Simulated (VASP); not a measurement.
HfTe5Mo:

```
Hf Te Mo
1.0
     0.00000    4.84173    4.84173
     4.84173    0.00000    4.84173
     4.84173    4.84173    0.00000
Hf Te Mo
1 5 1
Direct
  0.50000 0.50000 0.50000
  0.64845 0.64845 0.64845
  0.64845 0.64845 0.05465
  0.64845 0.05465 0.64845
  0.05465 0.64845 0.64845
  0.25000 0.25000 0.25000
  0.00000 0.00000 0.00000
```

The cell was generated, and may not be a known phase.

```yaml
Program: VASP 6.6.1
Task: relaxation of cell and atoms
Functional: PBE
Potentials_or_basis: VASP PAW PBE potentials, release 64 (Hf_pv, Te, Mo_sv)
Cutoff: 500 eV
k_mesh: 3 × 3 × 3
Occupations: gaussian, width 0.2 eV
Spin: no spin polarisation
```

At the start: pressure 11.4 GPa; volume 32.43 Å³/atom.

**Question.** How do energy, volume and symmetry change on relaxing?

**Answer.** Over 5 steps the energy falls by 274.7 meV/atom and the volume is 41.72 Å³/atom (+28.6 %); space group F-43m (No. 216, to 0.1 Å) before and after.

Step by step:
```
step  energy change (eV)  largest force (eV/Å)  pressure (GPa)  volume (Å³)
   1              0.0000                1.3433           11.44       227.00
   2             -1.8327                0.1978           -1.45       311.90
   3             -1.9196                0.1555            0.09       290.63
   4             -1.9205                0.1557           -0.09       292.65
   5             -1.9228                0.0076            0.05       292.02
```

Final structure:
```xyz
7
Lattice="0.0000 5.2657 5.2657 5.2657 0.0000 5.2657 5.2657 5.2657 0.0000" Properties=species:S:1:pos:R:3 pbc="T T T"
Hf    5.2657    5.2657    5.2657
Te    6.7918    6.7918    6.7918
Te    3.7397    3.7397    6.7918
Te    3.7397    6.7918    3.7397
Te    6.7918    3.7397    3.7397
Te    2.6329    2.6329    2.6329
Mo    0.0000    0.0000    0.0000
```

Caveat: the k points lie up to 0.34 Å⁻¹ apart in the final cell; the volume moved by over 15 % at a fixed basis, so the end points are rough.

Cost: the PBE cell relaxation behind this (7 atoms in its input) took 27 min of wall time on one MPI rank of AMD EPYC 7R43 (Zen 3). Launch command: `mpirun -np 1 vasp_std > vasp.out`. The host was shared with other jobs, which can slow a run.
